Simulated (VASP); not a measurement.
# ScAl3 (Pm-3m) in VASP: elastic constants with PBE

Aim: the elastic constants of ScAl3 with PBE.

Program: VASP 6.6.1. These are calculated values, not measurements. Logs are shortened: lines on timing, memory, paths and dates and some standing lists are left out, and cuts for length are marked.

## 1. The cell of the first run

Symmetry: Pm-3m, No. 221, cubic system. Conventional cell: a = 4.064 Å, b = 4.064 Å, c = 4.064 Å, α = 90.00°, β = 90.00°, γ = 90.00°. Within 3.8 Å of Sc (site symmetry m-3m) lie 12 Al at 2.87 Å. Within 3.8 Å of Al (site symmetry 4/mmm) lie 4 Sc at 2.87 Å and 8 Al at 2.87 Å.

## 2. Elastic constants, PBE

Input file INCAR:

```
ALGO     = Normal         # electronic algorithm
EDIFF    = 1E-8           # SCF threshold, eV
ENCUT    = 600            # plane-wave cutoff, eV
GGA      = PE             # functional
IBRION   = 6              # ionic algorithm
ISIF     = 3              # what is computed and relaxed
ISMEAR   = -1             # smearing method
LASPH    = T              # aspherical terms in the spheres
LCHARG   = T              # write CHGCAR
LREAL    = F              # projectors in reciprocal space
LWAVE    = F              # write WAVECAR
NELM     = 80             # most SCF steps
NFREE    = 2            
NSW      = 1              # ionic steps
POTIM    = 0.015          # step
PREC     = Accurate       # precision mode
SIGMA    = 0.15           # smearing width, eV
```

Input file KPOINTS:

```
k-points
0
Gamma
  10 10 10
```

Input file POSCAR:

```
ScAl3
1.0
    4.0638310104      0.0000000000      0.0000000000
    0.0000000000      4.0638310104      0.0000000000
    0.0000000000      0.0000000000      4.0638310104
Sc Al
1 3
Direct
    0.0000000000      0.0000000000      0.0000000000
    0.5000000000      0.0000000000      0.5000000000
    0.0000000000      0.5000000000      0.5000000000
    0.5000000000      0.5000000000      0.0000000000
```

Potentials or basis: VASP PAW PBE potentials, release 64 (Sc_sv, Al).

The run is started by

```
cat potpaw_PBE.64/Sc_sv/POTCAR potpaw_PBE.64/Al/POTCAR > POTCAR
mpirun -np 1 vasp_std > vasp.out
```

OUTCAR:

```text
EDIFF = 1E-8
   ENCUT = 600
   GGA = PE
   IBRION = 6
   ISIF = 3
   ISMEAR = -1
   LASPH = T
   LREAL = F
   NELM = 80
   NFREE = 2
   NSW = 1
   POTIM = 0.015
   PREC = Accurate

 ion  position               nearest neighbor table
   1  0.000  0.000  0.000-   2 2.87   3 2.87   4 2.87   2 2.87   3 2.87   3 2.87   4 2.87   3 2.87
                             2 2.87   4 2.87   2 2.87   4 2.87
   2  0.500  0.000  0.500-   1 2.87   3 2.87   4 2.87   1 2.87   4 2.87   3 2.87   4 2.87   4 2.87
                             1 2.87   3 2.87   1 2.87   3 2.87
   3  0.000  0.500  0.500-   1 2.87   2 2.87   4 2.87   1 2.87   4 2.87   1 2.87   2 2.87   1 2.87
                             2 2.87   4 2.87   4 2.87   2 2.87
   4  0.500  0.500  0.000-   1 2.87   2 2.87   3 2.87   2 2.87   3 2.87   1 2.87   2 2.87   2 2.87
                             1 2.87   3 2.87   3 2.87   1 2.87

  LATTYP: Found a simple cubic cell.
 ALAT       =     4.0638310104

  Lattice vectors:

 A1 = (   4.0638310104,   0.0000000000,   0.0000000000)
 A2 = (   0.0000000000,   4.0638310104,   0.0000000000)
 A3 = (   0.0000000000,   0.0000000000,   4.0638310104)

Analysis of symmetry for initial positions (statically):
=====================================================================
 Subroutine PRICEL returns:
 Original cell was already a primitive cell.

 Routine SETGRP: Setting up the symmetry group for a
 simple cubic supercell.

 Subroutine GETGRP returns: Found 48 space group operations
 (whereof 48 operations were pure point group operations)
 out of a pool of 48 trial point group operations.

The static configuration has the point symmetry O_h .

Analysis of symmetry for dynamics (positions and initial velocities):
=====================================================================
 Subroutine PRICEL returns:
[... 765 lines left out ...]
      3     -20.1946      2.00000
      4     -20.1942      2.00000
      5      -1.6908      2.00000
      6       1.8543      2.00000
      7       4.4668      2.00000
      8       5.0620      2.00000
      9       6.2304      1.99937
     10       7.6632      0.36680
     11       8.0815      0.02724
     12       8.4731      0.00203
     13       9.4160      0.00000
     14      10.1545      0.00000

 [... further k-points ...]
[... 5 lines left out ...]
  --------------------------------------------------------------------------------------
  -------------------------------------------------------------------------------------
  Total        1.2741433      1.2750938      1.2741433     -0.0000000      0.0000000      0.0000000
  in kB       30.4173904     30.4400810     30.4173904     -0.0000000      0.0000000      0.0000000
  external PRESSURE =      30.4249539 kB  Pullay stress =       0.0000000 kB
[... 19 lines left out ...]
  FREE ENERGIE OF THE ION-ELECTRON SYSTEM (eV)
  ---------------------------------------------------
  free  energy   TOTEN  =       -19.3278430356 eV

  energy  without entropy=      -19.2288398951  energy(sigma->0) =      -19.27834147

 INTERNAL STRAIN TENSORS FROM STRAINED CELLS
 ============================================

 INTERNAL STRAIN TENSOR FOR ION    1 for displacements in x,y,z  (eV/Angst):
          X           Y           Z          XY          YZ          ZX
  --------------------------------------------------------------------------------
  x     0.00000     0.00000     0.00000     0.00000     0.00000    -0.00000
  y     0.00000     0.00000     0.00000     0.00000     0.00000     0.00000
  z     0.00000     0.00000     0.00000     0.00000     0.00000     0.00000

 INTERNAL STRAIN TENSORS FROM DISPLACED ATOMS
 ============================================

 INTERNAL STRAIN TENSOR FOR ION    1 for displacements in x,y,z  (eV/Angst):
          X           Y           Z          XY          YZ          ZX
  --------------------------------------------------------------------------------
  x     0.00000     0.00000     0.00000     0.00000     0.00000     0.00000
  y     0.00000     0.00000     0.00000     0.00000     0.00000     0.00000
  z     0.00000     0.00000     0.00000     0.00000     0.00000     0.00000

 INTERNAL STRAIN TENSOR FOR ION    4 for displacements in x,y,z  (eV/Angst):
          X           Y           Z          XY          YZ          ZX
  --------------------------------------------------------------------------------
  x     0.00000     0.00000     0.00000     0.00000     0.00000     0.00000
  y     0.00000     0.00000     0.00000     0.00000     0.00000     0.00000
  z     0.00000     0.00000     0.00000     0.00000     0.00000     0.00000

 Eigenvectors and eigenvalues of the dynamical matrix
 ----------------------------------------------------

   1 f  =   10.356032 THz    65.068870 2PiTHz  345.440056 cm-1    42.829089 meV
             X         Y         Z           dx          dy          dz
      0.000000  0.000000  0.000000     0.212569    0.563840    0.171611
      2.031916  0.000000  2.031916    -0.177877    0.216168   -0.143603
      0.000000  2.031916  2.031916     0.081496   -0.471819   -0.143603
      2.031916  2.031916  0.000000    -0.177877   -0.471819    0.065793
[... 71 lines left out ...]
  12 f/i=    0.002813 THz     0.017673 2PiTHz    0.093825 cm-1     0.011633 meV
             X         Y         Z           dx          dy          dz
      0.000000  0.000000  0.000000    -0.498084   -0.278022   -0.177169
      2.031916  0.000000  2.031916    -0.386086   -0.215573   -0.137331
      0.000000  2.031916  2.031916    -0.386205   -0.215506   -0.137331
      2.031916  2.031916  0.000000    -0.386086   -0.215506   -0.137373

--------------------------------------------------------------------------------------------------------

 ELASTIC MODULI CONTR FROM IONIC RELAXATION (kBar)
 Direction    XX          YY          ZZ          XY          YZ          ZX
 --------------------------------------------------------------------------------
 XX           0.0000      0.0000      0.0000      0.0000      0.0000      0.0000
 YY           0.0000      0.0000      0.0000      0.0000      0.0000      0.0000
 ZZ           0.0000      0.0000      0.0000      0.0000      0.0000      0.0000
 XY           0.0000      0.0000      0.0000      0.0000      0.0000      0.0000
 YZ           0.0000      0.0000      0.0000      0.0000      0.0000      0.0000
 ZX           0.0000      0.0000      0.0000      0.0000      0.0000      0.0000
 --------------------------------------------------------------------------------

 TOTAL ELASTIC MODULI (kBar)
 Direction    XX          YY          ZZ          XY          YZ          ZX
 --------------------------------------------------------------------------------
 XX        1913.8858    471.6038    471.6038     -0.0000      0.0000      0.0000
 YY         471.6038   1913.8858    471.6038     -0.0000      0.0000     -0.0000
 ZZ         471.6038    471.6038   1913.8858      0.0000     -0.0000     -0.0000
 XY          -0.0000     -0.0000      0.0000    777.4668      0.0000      0.0000
 YZ           0.0000      0.0000     -0.0000      0.0000    777.4668      0.0000
 ZX           0.0000     -0.0000     -0.0000      0.0000      0.0000    777.4668
 --------------------------------------------------------------------------------
```

Run time: 38 min. Hardware: 1 thread of Oxide Virtual Turin-like, shared host; peak memory 0.62 GiB.

Results:

```
Elastic constants C11, C12, C44 : 194, 50, 78 GPa
Voigt bulk modulus              : 98 GPa
Highest phonon frequency at Γ   : 345 cm⁻¹
```

Phonon frequencies in cm⁻¹ (negative: imaginary):
| q point | frequencies |
| --- | --- |
| (0.000, 0.000, 0.000) | 0 0 0 244 244 244 264 264 264 345 345 345 |

Elastic tensor in Voigt notation (GPa, in the Cartesian axes of the cell as first typed):
```
194  50  50   0   0   0
 50 194  50   0   0   0
 50  50 194   0   0   0
  0   0   0  78   0   0
  0   0   0   0  78   0
  0   0   0   0   0  78
```

Clamped-ion elastic tensor (GPa):
```
194  50  50   0   0   0
 50 194  50   0   0   0
 50  50 194   0   0   0
  0   0   0  78   0   0
  0   0   0   0  78   0
  0   0   0   0   0  78
```

On the elastic constants: the cell is under a pressure of 3.0 GPa, the mean of the first three numbers on the first "in kB" line of OUTCAR. That line isn't among those quoted here. With IBRION = 6, VASP's tables follow a convention in which the nine constants of the upper-left block (C11, C12, …, C33) lack the cell's pressure, while stability, moduli and sound speeds follow from the slopes of stress against strain, which include it. So 3.0 GPa was added to those nine, and the others, such as C44, are unchanged. That makes C11 194 GPa in place of 191, and the Voigt bulk modulus 98 GPa in place of 95. The table in the OUTCAR excerpt is as VASP printed it.

Caveat: the cell is under stress, which shifts elastic constants.
